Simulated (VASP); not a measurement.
# Zn (P6_3/mmc) in VASP: relaxation of cell and atoms with LDA

Aim: the relaxation of cell and atoms of Zn with LDA.

Everything below comes from runs of VASP 6.6.1. Logs are shortened: lines on timing, memory, paths and dates and some standing lists are left out, and cuts for length are marked.

**1. The cell of the first run**

It takes space group P6_3/mmc (No. 194, hexagonal). The conventional cell has a = 2.670 Å, b = 2.670 Å, c = 4.966 Å, α = 90.00°, β = 90.00°, γ = 120.00°. Zn (site symmetry -6m2) has 12 Zn at 2.67 to 2.92 Å within 3.5 Å.

**2. Relaxation of cell and atoms, LDA**

Contents of INCAR:

```
ALGO = Normal
EDIFF = 1E-7
EDIFFG = -0.02
ENCUT = 500
GGA = CA
GGA_COMPAT = F
IBRION = 2
ISIF = 3
ISMEAR = -1
LASPH = T
LCHARG = F
LREAL = F
LWAVE = F
NELM = 120
NELMIN = 4
NSW = 80
PREC = Accurate
SIGMA = 0.05
```

Contents of KPOINTS:

```
k-points
0
Gamma
  10 10 5
```

Contents of POSCAR:

```
Zn
1.0
    2.6700000000      0.0000000000      0.0000000000
   -1.3350000000      2.3122880000      0.0000000000
    0.0000000000      0.0000000000      4.9660000000
Zn
2
Direct
    0.3333333333      0.6666666667      0.2500000000
    0.6666666667      0.3333333333      0.7500000000
```

Potentials or basis: VASP PAW LDA potentials, release 64 (Zn).

Command:

```
$ cat potpaw_LDA.64/Zn/POTCAR > POTCAR
$ mpirun -np 1 vasp_std > vasp.out
```

OUTCAR:

```text
EDIFF = 1E-7
   EDIFFG = -0.02
   ENCUT = 500
   GGA = CA
   IBRION = 2
   ISIF = 3
   ISMEAR = -1
   LASPH = T
   LREAL = F
   NELM = 120
   NELMIN = 4
   NSW = 80
   PREC = Accurate

 ion  position               nearest neighbor table
   1  0.333  0.667  0.250-   2 2.92   2 2.92   2 2.92   2 2.92   2 2.92   2 2.92
   2  0.667  0.333  0.750-   1 2.92   1 2.92   1 2.92   1 2.92   1 2.92   1 2.92

  LATTYP: Found a hexagonal cell.
 ALAT       =     2.6700000000
 C/A-ratio  =     1.8599250936

  Lattice vectors:

 A1 = (   2.6700000000,   0.0000000000,   0.0000000000)
 A2 = (  -1.3350000000,   2.3122880000,   0.0000000000)
 A3 = (   0.0000000000,   0.0000000000,   4.9660000000)

Analysis of symmetry for initial positions (statically):
=====================================================================
 Subroutine PRICEL returns:
 Original cell was already a primitive cell.

 Routine SETGRP: Setting up the symmetry group for a
 hexagonal supercell.

 Subroutine GETGRP returns: Found 24 space group operations
 (whereof 12 operations were pure point group operations)
 out of a pool of 24 trial point group operations.

The static configuration has the point symmetry D_3d.
 The point group associated with its full space group is D_6h.

Analysis of symmetry for dynamics (positions and initial velocities):
=====================================================================
 Subroutine PRICEL returns:
 Original cell was already a primitive cell.

 Routine SETGRP: Setting up the symmetry group for a
 hexagonal supercell.

 Subroutine GETGRP returns: Found 24 space group operations
 (whereof 12 operations were pure point group operations)
 out of a pool of 24 trial point group operations.

The dynamic configuration has the point symmetry D_3d.
 The point group associated with its full space group is D_6h.

 Subroutine INISYM returns: Found 24 space group operations
 (whereof 12 operations are pure point group operations),
 and found     1 'primitive' translations

----------------------------------------------------------------------------------------

                                     Primitive cell

  volume of cell :      30.6591

  direct lattice vectors                    reciprocal lattice vectors
     2.670000000  0.000000000  0.000000000     0.374531835  0.216236040  0.000000000
    -1.335000000  2.312288000  0.000000000     0.000000000  0.432472080  0.000000000
     0.000000000  0.000000000  4.966000000     0.000000000  0.000000000  0.201369311

  length of vectors
[... 88 lines left out ...]
   ISIF   =      3    stress and relaxation
   ISYM   =      2    0-nonsym 1-usesym 2-fastsym
   POTIM  = 0.5000    time-step for ionic-motion
   TEBEG  =    0.0;   TEEND  =   0.0 temperature during run
   PSTRESS=    0.0 pullay stress
   NELECT =      24.0000    total number of electrons
   NUPDOWN=      -1.0000    fix difference up-down
   EMIN   =  10.00;   EMAX   =-10.00  energy-range for DOS
   EFERMI =   0.00;   METHOD = LEGACY
   ISMEAR =    -1;   SIGMA  =   0.05  broadening in eV -4-tet -1-fermi 0-gaus
   EFERMI_NEDOS =   21; number of points for ismear=-14 and -15
   IALGO  =     38    algorithm
   IMIX   =      4    mixing-type and parameters
     AMIX     =   0.40;   BMIX     =  1.00
     AMIX_MAG =   1.60;   BMIX_MAG =  1.00
  volume/ion in A,a.u.               =      15.33       103.45
  Fermi-wavevector in a.u.,A,eV,Ry     =   1.508778  2.851177 30.972443  2.276410
  Thomas-Fermi vector in A             =   2.619187
   LORBIT       =      0    0 simple, 1 ext, 2 COOP (PROOUT), +10 PAW based schemes
   GGA     = CA    functional components
   LHFCALC =     F    Hartree Fock is set to
   AEXX    =    0.0000 exact exchange contribution
   IVDW    =     0    specifies the selected vdW correction
   LEPSILON=     F    determine dielectric tensor
   LRPA    =     F    only Hartree local field effects (RPA)
 conjugate gradient relaxation of ions
 non-spin polarized calculation
  energy-cutoff  :      500.00
  volume of cell :       30.66
 maximum number of plane-waves:       796
 NGX is ok and might be reduce to    20

--------------------------------------- Ionic step        1  -------------------------------------------

 number of electron      23.9999970 magnetization

 Free energy of the ion-electron system (eV)
  ---------------------------------------------------
  ext. energy  EPLUGINS =         0.00000000
  ---------------------------------------------------
  free energy    TOTEN  =        -3.66903301 eV

  energy without entropy =       -3.66673305  energy(sigma->0) =       -3.66788303

------------------------ aborting loop because EDIFF is reached ----------------------------------------

  FORCE on cell =-STRESS in cart. coord.  units (eV):
  Direction    XX          YY          ZZ          XY          YZ          ZX
  --------------------------------------------------------------------------------------
  -------------------------------------------------------------------------------------
  Total       -1.9137548     -1.9137551     -1.2276160     -0.0000000      0.0000000      0.0000000
  in kB     -100.0085156   -100.0085305    -64.1524486     -0.0000000      0.0000000      0.0000000
  external PRESSURE =     -88.0564982 kB  Pullay stress =       0.0000000 kB
[... 167 lines left out ...]
--------------------------------------- Ionic step        6  -------------------------------------------

 number of electron      24.0000003 magnetization

 Free energy of the ion-electron system (eV)
  ---------------------------------------------------
  ext. energy  EPLUGINS =         0.00000000
  ---------------------------------------------------
  free energy    TOTEN  =        -3.77014484 eV

  energy without entropy =       -3.76758746  energy(sigma->0) =       -3.76886615

 E-fermi :   3.5014     XC(G=0): -12.4428

 val. band max:        3.4210523632   @ k =   0.1000   0.0000   0.2000
 cond. band min:       3.6229888241   @ k =   0.4000   0.0000   0.0000
 fundamental gap:      0.2019364609
 Fermi energy:         3.5014137133

 k-point     1 :       0.0000    0.0000    0.0000
  band No.  band energies     occupation
      1      -7.5946      2.00000
      2      -5.5252      2.00000
      3      -4.6702      2.00000
      4      -4.3854      2.00000
      5      -4.3854      2.00000
      6      -4.3248      2.00000
[... 433 lines left out ...]
      3      -4.8600      2.00000
      4      -4.6036      2.00000
      5      -4.2549      2.00000
      6      -4.0647      2.00000
[... 8 lines left out ...]
     15       9.8679      0.00000
     16      12.2568      0.00000

 [... further k-points ...]
[... 5 lines left out ...]
  --------------------------------------------------------------------------------------
  -------------------------------------------------------------------------------------
  Total       -0.0387442     -0.0387442     -0.0202452      0.0000000      0.0000000     -0.0000000
  in kB       -2.2622079     -2.2622082     -1.1820834      0.0000000      0.0000000     -0.0000000
  external PRESSURE =      -1.9021665 kB  Pullay stress =       0.0000000 kB
[... 17 lines left out ...]
  FREE ENERGIE OF THE ION-ELECTRON SYSTEM (eV)
  ---------------------------------------------------
  free  energy   TOTEN  =        -3.7701448435 eV

  energy  without entropy=       -3.7675874636  energy(sigma->0) =       -3.76886615

 reached required accuracy - stopping structural energy minimisation
```

CONTCAR:

```text
Zn
   1.00000000000000
     2.5724326343347892    0.0000000000000000    0.0000000000000000
    -1.2862163171673946    2.2277921638304607   -0.0000000000000000
    -0.0000000000000000   -0.0000000000000000    4.7881358206997939
  Zn
     2
Direct
     0.3333333332999970    0.6666666667000030    0.2500000000000000
     0.6666666667000030    0.3333333332999970    0.7500000000000000

  0.00000000E+00  0.00000000E+00  0.00000000E+00
  0.00000000E+00  0.00000000E+00  0.00000000E+00
```

Run time: 78 s. Hardware: 1 thread of Intel Xeon (Emerald Rapids), shared host; peak memory 0.14 GiB.

What came out:

```yaml
Free_energy: -3.7701 eV
Relaxed_volume: 13.72 Å³/atom
Relaxed_cell: a = 2.572 Å, b = 2.572 Å, c = 4.788 Å, α = 90.00°, β = 90.00°, γ = 120.00°
Space_group_after_relaxing_to_0.1_Å: P6_3/mmc (No. 194)
Energy_gained_by_relaxing: 50.6 meV/atom
Ionic_steps: 6
Pressure_after_relaxing: -0.2 GPa
Band_gap_on_the_k_mesh: zero (bands 12 and 13 overlap by 4.16 eV)
```

Stress tensor (GPa, compression positive):
```
-0.23  0.00  0.00
 0.00 -0.23  0.00
 0.00  0.00 -0.12
```

The path:
```tsv
step	energy change (eV)	largest force (eV/Å)	pressure (GPa)	volume (Å³)
1	0.0000	0.0000	-8.81	30.66
2	-0.0963	0.0000	1.78	27.07
3	-0.0994	0.0000	-0.14	27.54
4	-0.0993	0.0000	-0.40	27.60
5	-0.1008	0.0000	-0.29	27.51
6	-0.1011	0.0000	-0.19	27.44
```

Final structure:
```cif
data_structure
_symmetry_space_group_name_H-M 'P 1'
_symmetry_Int_Tables_number 1
_cell_length_a 2.5724
_cell_length_b 2.5724
_cell_length_c 4.7881
_cell_angle_alpha 90.000
_cell_angle_beta 90.000
_cell_angle_gamma 120.000
_cell_volume 27.44
loop_
_atom_site_label
_atom_site_type_symbol
_atom_site_fract_x
_atom_site_fract_y
_atom_site_fract_z
_atom_site_occupancy
Zn1 Zn 0.33333 0.66667 0.25000 1
Zn2 Zn 0.66667 0.33333 0.75000 1
```

LDA usually gives volumes a few per cent too small. Zero-point motion and thermal expansion aren't in these numbers.

The gap in the log of VASP goes by the Fermi energy; the results here count the filled bands.